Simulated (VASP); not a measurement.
Here is a VASP 6.6.1 calculation.

Contents of INCAR:

```
SYSTEM = La16CO24
  ALGO = Normal
  EDIFF = 1E-6
  ENCUT = 520
  GGA = PE
  ISIF = 2
  ISMEAR = -1
  LASPH = .TRUE.
  LCHARG = .FALSE.
  LREAL = Auto
  LWAVE = .FALSE.
  NBANDS = 188
  NELM = 60
  PREC = Accurate
  SIGMA = 0.01
```

KPOINTS

```
Automatic mesh
0
Gamma
  1 1 1
  0.25 0.25 0.25
```

POSCAR

```
La16CO24
1.0
    7.8811453700     -0.0000000600      0.0000000000
   -3.9405726400      6.8252721300      0.0000000000
    0.0000000000      0.0000000000     12.3757188400
La O C
16 24 1
Direct
    0.3483030283      0.1482910867      0.4011085792
    0.1314015492      0.3654211818      0.0951978641
    0.3315860383      0.1654436627      0.8870948946
    0.1619991606      0.3347218933      0.6292132280
    0.3289928506      0.6383370416      0.3720805280
    0.1450411323      0.8405370364      0.1411054196
    0.3429288247      0.6820846014      0.8767338803
    0.1692925054      0.8380634356      0.6306794054
    0.8570211502      0.1674950141      0.3724163468
    0.6561558301      0.3516832726      0.1407778427
    0.8148977325      0.1541822844      0.8767408294
    0.6589722095      0.3275388874      0.6307248978
    0.8303673312      0.6665253726      0.3890240286
    0.6560759956      0.8409689651      0.1234082658
    0.8247447321      0.6725601503      0.8823746031
    0.6586504220      0.8382402827      0.6198645993
    0.3066776096      0.1900243673      0.1039681829
    0.1979446389      0.2990784797      0.2760982246
   -0.0609558285     -0.0265983539     -0.0028093722
    0.3304532775      0.1663832589      0.6819311354
    0.1591666337      0.3379740713      0.8468335565
    0.0066823971      0.0179471233      0.4991349658
    0.3160322366      0.6707017584      0.1761183353
    0.1603211393      0.8125032825      0.3431959028
   -0.0277771597      0.5244174782      0.0155432587
    0.3275561615      0.6651598549      0.6817661349
    0.1600290510      0.8417520796      0.8255949519
    0.0341967459      0.4626455828      0.4900769869
    0.8258538930      0.1806761732      0.1762258038
    0.6843689645      0.3369500874      0.3430114287
    0.5027990422     -0.0051382522     -0.0108305628
    0.8319640209      0.1694102488      0.6821022770
    0.6552299770      0.3372605510      0.8256801186
    0.5012529771     -0.0013504179      0.5161908639
    0.8216654993      0.6749489195      0.1954793925
    0.6597486628      0.8366347789      0.3329493869
    0.5230983415      0.5578057488     -0.0026690167
    0.8346655969      0.6626825955      0.6604029314
    0.6618855800      0.8350282496      0.8099210340
    0.4790018196      0.4902188462      0.4988964342
    0.3052307641      0.1899480334      0.2182050219
```

Potentials or basis: VASP PAW PBE potentials, release 64 (La, O, C).

Run with:

```sh
$ cat potpaw_PBE.64/La/POTCAR potpaw_PBE.64/O/POTCAR potpaw_PBE.64/C/POTCAR > POTCAR
$ mpirun -np 1 vasp_std > vasp.out
```

Predict the band gap on the k mesh.

1.30 eV.

What does it give for the largest force?

0.203 eV/Å.

Predict the pressure.

2.2 GPa.

Stress tensor (GPa, compression positive):
```
 1.85  1.14  1.31
 1.14  3.22 -0.74
 1.31 -0.74  1.52
```

Caveat: spin-orbit coupling is left out, which moves the levels of the heavy elements.

The PBE single point behind this (41 atoms in its input) took 57 min of wall time on one MPI rank of Intel Xeon Platinum 8259CL (Skylake/Cascade Lake). The host was shared, so the time is rough.
